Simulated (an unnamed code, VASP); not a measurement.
**Two plane-wave programs on In2GaP3**

```
CELL_PARAMETERS angstrom
4.10731 0.00000 0.00000
-2.05365 3.55703 0.00000
0.00000 0.00000 10.09785
ATOMIC_POSITIONS crystal
In 0.00000 0.00000 0.99320
In 0.66667 0.33333 0.33898
Ga 0.33333 0.66667 0.66572
P 0.00000 0.00000 0.73758
P 0.33333 0.66667 0.42979
P 0.66667 0.33333 0.08473
```

Alike in both runs: functional PBE; k mesh 12 × 12 × 4; occupations gaussian, width 0.02 eV; no spin polarisation.

The unnamed code relaxed the structure, and its values are those at the end. VASP's run is a single point on that final structure, the one shown.

```csv
,VASP,unnamed code
version,VASP 6.6.1,unnamed code
potentials or method,"VASP PAW PBE potentials, release 64 (In_d, Ga_d, P)","scalar-relativistic, plane waves, PAW"
plane-wave cutoff (eV),520,420
valence electrons in the cell,54,54
```

```csv
,VASP,unnamed code,unnamed code less VASP
gap on the k mesh at the Fermi level (eV),0.42,0.42,+0.006
least direct gap on the mesh (eV),0.42,0.42,+0.006
pressure (GPa),0.0,0.0,+0.03
```

The functional is the same, so the differences come from potentials, cutoffs and numerics.

Time and hardware:

|  | unnamed code | VASP |
| --- | --- | --- |
| wall time | 101 s | not given |
| run on | 1 thread | 1 core |
| processor | Arm Neoverse V2 | Intel Xeon 8259CL |
| launch command | `dft run input.yaml --threads 1 --pin off --max-ram 2560MiB --backend cpu --events-out ev --progress --plain --runs-dir out` | `mpirun -np 1 vasp_std > vasp.out` |

Each run was timed once on a host shared with other jobs, which can slow it. The unnamed code's time covers its whole relaxation, of 3 steps. The unnamed code was a development build.
